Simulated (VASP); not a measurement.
# BiB (rocksalt type) (Fm-3m) in VASP: electric field gradients with LDA

Aim: the electric field gradients of BiB (rocksalt type) with LDA.

Everything below comes from runs of VASP 6.6.1. Logs are shortened: lines on timing, memory, paths and dates and some standing lists are left out, and cuts for length are marked.

### Step 1. The cell of the first run

Symmetry: Fm-3m, No. 225, cubic system. The conventional cell has a = 5.276 Å, b = 5.276 Å, c = 5.276 Å, α = 90.00°, β = 90.00°, γ = 90.00°. Within 3.5 Å of B (site symmetry m-3m) lie 6 Bi at 2.64 Å. Within 3.5 Å of Bi (site symmetry m-3m) lie 6 B at 2.64 Å.

### Step 2. Electric field gradients, LDA

INCAR

```
ALGO     = Normal         # electronic algorithm
EDIFF    = 1E-8           # SCF threshold, eV
ENCUT    = 420            # plane-wave cutoff, eV
GGA      = CA             # functional
GGA_COMPAT= False        
ISIF     = 2              # what is computed and relaxed
ISMEAR   = -1             # smearing method
LASPH    = True           # aspherical terms in the spheres
LCHARG   = False          # write CHGCAR
LEFG     = True         
LREAL    = False          # projectors in reciprocal space
LWAVE    = False          # write WAVECAR
NBANDS   = 16             # bands
NELM     = 120            # most SCF steps
PREC     = Accurate       # precision mode
SIGMA    = 0.05           # smearing width, eV
```

KPOINTS

```
k-points
0
Gamma
  12 12 12
```

POSCAR

```
BiB
1.0
    0.0000000000      2.6380753196      2.6380753196
    2.6380753196      0.0000000000      2.6380753196
    2.6380753196      2.6380753196      0.0000000000
B Bi
1 1
Direct
    0.0000000000      0.0000000000      0.0000000000
    0.5000000000      0.5000000000      0.5000000000
```

Potentials or basis: VASP PAW LDA potentials, release 64 (B, Bi_d).

On the command line:

```sh
cat potpaw_LDA.64/B/POTCAR potpaw_LDA.64/Bi_d/POTCAR > POTCAR
mpirun -np 1 vasp_std > vasp.out
```

OUTCAR:

```text
EDIFF = 1E-8
   ENCUT = 420
   GGA = CA
   ISIF = 2
   ISMEAR = -1
   LASPH = True
   LREAL = False
   NELM = 120
   PREC = Accurate

 ion  position               nearest neighbor table
   1  0.000  0.000  0.000-   2 2.64   2 2.64   2 2.64   2 2.64   2 2.64   2 2.64
   2  0.500  0.500  0.500-   1 2.64   1 2.64   1 2.64   1 2.64   1 2.64   1 2.64

  LATTYP: Found a face centered cubic cell.
 ALAT       =     5.2761506392

  Lattice vectors:

 A1 = (   0.0000000000,   2.6380753196,   2.6380753196)
 A2 = (   2.6380753196,   0.0000000000,   2.6380753196)
 A3 = (   2.6380753196,   2.6380753196,   0.0000000000)

Analysis of symmetry for initial positions (statically):
=====================================================================
 Subroutine PRICEL returns:
 Original cell was already a primitive cell.

 Routine SETGRP: Setting up the symmetry group for a
 face centered cubic supercell.

 Subroutine GETGRP returns: Found 48 space group operations
 (whereof 48 operations were pure point group operations)
 out of a pool of 48 trial point group operations.

The static configuration has the point symmetry O_h .

Analysis of symmetry for dynamics (positions and initial velocities):
=====================================================================
 Subroutine PRICEL returns:
 Original cell was already a primitive cell.

 Routine SETGRP: Setting up the symmetry group for a
 face centered cubic supercell.

 Subroutine GETGRP returns: Found 48 space group operations
 (whereof 48 operations were pure point group operations)
 out of a pool of 48 trial point group operations.

The dynamic configuration has the point symmetry O_h .

 Subroutine INISYM returns: Found 48 space group operations
 (whereof 48 operations are pure point group operations),
 and found     1 'primitive' translations

----------------------------------------------------------------------------------------

                                     Primitive cell

  volume of cell :      36.7191

  direct lattice vectors                    reciprocal lattice vectors
     0.000000000  2.638075320  2.638075320    -0.189532117  0.189532117  0.189532117
     2.638075320  0.000000000  2.638075320     0.189532117 -0.189532117  0.189532117
     2.638075320  2.638075320  0.000000000     0.189532117  0.189532117 -0.189532117

  length of vectors
     3.730801896  3.730801896  3.730801896     0.328279256  0.328279256  0.328279256

  position of ions in fractional coordinates (direct lattice)
     0.000000000  0.000000000  0.000000000
     0.500000000  0.500000000  0.500000000

  ion indices of the primitive-cell ions
   primitive index   ion index
                 1           1
                 2           2

----------------------------------------------------------------------------------------

 KPOINTS: k-points

Automatic generation of k-mesh.
 Grid dimensions read from file:
 generate k-points for:   12   12   12

 Generating k-lattice:

  Cartesian coordinates                     Fractional coordinates (reciprocal lattice)
    -0.015794343  0.015794343  0.015794343     0.083333333  0.000000000  0.000000000
     0.015794343 -0.015794343  0.015794343     0.000000000  0.083333333  0.000000000
     0.015794343  0.015794343 -0.015794343     0.000000000  0.000000000  0.083333333

  Length of vectors
     0.027356605  0.027356605  0.027356605

  Shift w.r.t. Gamma in fractional coordinates (k-lattice)
     0.000000000  0.000000000  0.000000000

 Subroutine IBZKPT returns following result:
 ===========================================

 Found     72 irreducible k-points:

 Following reciprocal coordinates:
            Coordinates               Weight
  0.000000  0.000000  0.000000      1.000000
  0.083333  0.000000  0.000000      8.000000
  0.166667  0.000000  0.000000      8.000000
  0.250000  0.000000  0.000000      8.000000
  0.333333  0.000000  0.000000      8.000000
  0.416667  0.000000  0.000000      8.000000
[... 16 lines left out ...]
  0.500000  0.166667  0.000000     24.000000
 -0.416667  0.166667  0.000000     24.000000
 [... further k-points ...]
   k-points           NKPTS =     72   k-points in BZ     NKDIM =     72   number of bands    NBANDS=     16
   number of dos      NEDOS =    301   number of ions     NIONS =      2
   total plane-waves  NPLWV =  21952
   dimension x,y,z NGX =    28 NGY =   28 NGZ =   28
   dimension x,y,z NGXF=    56 NGYF=   56 NGZF=   56
   ions per type =               1   1
   NGX,Y,Z   is equivalent  to a cutoff of  12.48, 12.48, 12.48 a.u.
   NGXF,Y,Z  is equivalent  to a cutoff of  24.95, 24.95, 24.95 a.u.
 SYSTEM =  unknown system
   PREC   = accura    normal or accurate (medium, high low for compatibility)
   ISTART =      0    job   : 0-new  1-cont  2-samecut
   ICHARG =      2    charge: 1-file 2-atom 10-const
   ISPIN  =      1    spin polarized calculation?
   LNONCOLLINEAR =      F non collinear calculations
   LSORBIT =      F    spin-orbit coupling
   LASPH  =      T    aspherical Exc in radial PAW
   ENCUT  =  420.0 eV  30.87 Ry    5.56 a.u.   6.23  6.23  6.23*2*pi/ulx,y,z
   NELM   =    120;   NELMIN=  2; NELMDL= -5     # of ELM steps
   EDIFF  = 0.1E-07   stopping-criterion for ELM
   LREAL  =      F    real-space projection
   EDIFFG = 0.1E-06   stopping-criterion for IOM
   NSW    =      0    number of steps for IOM
   IBRION =     -1    ionic relax: 0-MD 1-quasi-New 2-CG
   NFREE  =      0    steps in history (QN), initial steepest desc. (CG)
   ISIF   =      2    stress and relaxation
   ISYM   =      2    0-nonsym 1-usesym 2-fastsym
   POTIM  = 0.5000    time-step for ionic-motion
   TEBEG  =    0.0;   TEEND  =   0.0 temperature during run
   PSTRESS=    0.0 pullay stress
   NELECT =      18.0000    total number of electrons
   NUPDOWN=      -1.0000    fix difference up-down
   EMIN   =  10.00;   EMAX   =-10.00  energy-range for DOS
   EFERMI =   0.00;   METHOD = LEGACY
   ISMEAR =    -1;   SIGMA  =   0.05  broadening in eV -4-tet -1-fermi 0-gaus
   EFERMI_NEDOS =   21; number of points for ismear=-14 and -15
   IALGO  =     38    algorithm
   IMIX   =      4    mixing-type and parameters
     AMIX     =   0.40;   BMIX     =  1.00
     AMIX_MAG =   1.60;   BMIX_MAG =  1.00
  volume/ion in A,a.u.               =      18.36       123.90
  Fermi-wavevector in a.u.,A,eV,Ry     =   1.290828  2.439312 22.670540  1.666238
  Thomas-Fermi vector in A             =   2.422636
   LORBIT       =      0    0 simple, 1 ext, 2 COOP (PROOUT), +10 PAW based schemes
   GGA     = CA    functional components
   LHFCALC =     F    Hartree Fock is set to
   AEXX    =    0.0000 exact exchange contribution
   IVDW    =     0    specifies the selected vdW correction
   LEPSILON=     F    determine dielectric tensor
   LRPA    =     F    only Hartree local field effects (RPA)
 non-spin polarized calculation
  energy-cutoff  :      420.00
  volume of cell :       36.72
 maximum number of plane-waves:       745
 NGX is ok and might be reduce to    28

 number of electron      18.0000000 magnetization

 Free energy of the ion-electron system (eV)
  ---------------------------------------------------
  ext. energy  EPLUGINS =         0.00000000
  ---------------------------------------------------
  free energy    TOTEN  =        -9.63047058 eV

  energy without entropy =       -9.62183401  energy(sigma->0) =       -9.62615229

 E-fermi :   7.9427     XC(G=0): -11.1169

 val. band max:        7.8939073609   @ k =   0.0833   0.0000   0.0000
 cond. band min:       7.9694831734   @ k =  -0.1667   0.2500   0.0833
 fundamental gap:      0.0755758126
 Fermi energy:         7.9427043344

 k-point     1 :       0.0000    0.0000    0.0000
  band No.  band energies     occupation
      1     -14.8160      2.00000
      2     -14.8160      2.00000
      3     -14.8160      2.00000
      4     -14.7887      2.00000
      5     -14.7887      2.00000
      6      -6.1484      2.00000
[... 8 lines left out ...]
     15      16.3967      0.00000
     16      16.3967      0.00000
[... 419 lines left out ...]
 k-point    24 :      -0.4167    0.1667    0.0000
  band No.  band energies     occupation
      1     -14.8381      2.00000
      2     -14.8131      2.00000
      3     -14.7958      2.00000
      4     -14.7479      2.00000
      5     -14.7371      2.00000
      6      -3.1741      2.00000
[... 8 lines left out ...]
     15      19.8043      0.00000
     16      20.0711      0.00000

 [... further k-points ...]

------------------------ aborting loop because EDIFF is reached ----------------------------------------

  FORCE on cell =-STRESS in cart. coord.  units (eV):
  Direction    XX          YY          ZZ          XY          YZ          ZX
  --------------------------------------------------------------------------------------
  -------------------------------------------------------------------------------------
  Total       -1.1622624     -1.1622624     -1.1622624      0.0000000      0.0000000      0.0000000
  in kB      -50.7134553    -50.7134553    -50.7134553      0.0000000      0.0000000      0.0000000
  external PRESSURE =     -50.7134553 kB  Pullay stress =       0.0000000 kB

 VOLUME and BASIS-vectors are now :
 -----------------------------------------------------------------------------
  energy-cutoff  :      420.00
  volume of cell :       36.72
      direct lattice vectors                 reciprocal lattice vectors
     0.000000000  2.638075320  2.638075320    -0.189532117  0.189532117  0.189532117
     2.638075320  0.000000000  2.638075320     0.189532117 -0.189532117  0.189532117
     2.638075320  2.638075320  0.000000000     0.189532117  0.189532117 -0.189532117

 POSITION                                       TOTAL-FORCE (eV/Angst)
 -----------------------------------------------------------------------------------
      0.00000      0.00000      0.00000        -0.000000      0.000000     -0.000000
      2.63808      2.63808      2.63808         0.000000     -0.000000      0.000000
 -----------------------------------------------------------------------------------
    total drift:                                0.000000      0.000000      0.000000

  FREE ENERGIE OF THE ION-ELECTRON SYSTEM (eV)
  ---------------------------------------------------
  free  energy   TOTEN  =        -9.6304705776 eV

  energy  without entropy=       -9.6218340106  energy(sigma->0) =       -9.62615229

 Electric field gradients (V/A^2)
---------------------------------------------------------------------
 ion       V_xx      V_yy      V_zz      V_xy      V_xz      V_yz
---------------------------------------------------------------------
   1       0.000     0.000    -0.000     0.000     0.000     0.000
   2       0.000     0.000    -0.000     0.001     0.001     0.001
---------------------------------------------------------------------

 Electric field gradients after diagonalization (V/A^2)
 (convention: |V_zz| > |V_xx| > |V_yy|)
----------------------------------------------------------------------
 ion       V_xx      V_yy      V_zz     asymmetry (V_yy - V_xx)/ V_zz
----------------------------------------------------------------------
   1      -0.000    -0.000     0.000       0.000
   2      -0.001    -0.001     0.001       0.000
----------------------------------------------------------------------

           NMR quadrupolar parameters

 Cq : quadrupolar parameter    Cq=e*Q*V_zz/h
 eta: asymmetry parameters     (V_yy - V_xx)/ V_zz
 Q  : nuclear electric quadrupole moment in mb (millibarn)
----------------------------------------------------------------------
 ion       Cq(MHz)       eta       Q (mb)
----------------------------------------------------------------------
   1       0.000       0.000       1.000
   2       0.000       0.000       1.000
----------------------------------------------------------------------
```

Wall time 52 s (1 thread of Intel Xeon 8481C, shared host); peak memory 0.15 GiB.

What came out:

- Free energy: -9.6305 eV
- Pressure: -5.1 GPa
- Band gap on the k mesh: zero (bands 9 and 10 overlap by 4.02 eV)
- Largest electric field gradient by atom: under 0.05 V/Å² on every atom

Caveat: the cell stands under tension; spin-orbit coupling is left out, which moves the levels of the heavy elements.

The gap in the log of VASP goes by the Fermi energy; the results here count the filled bands.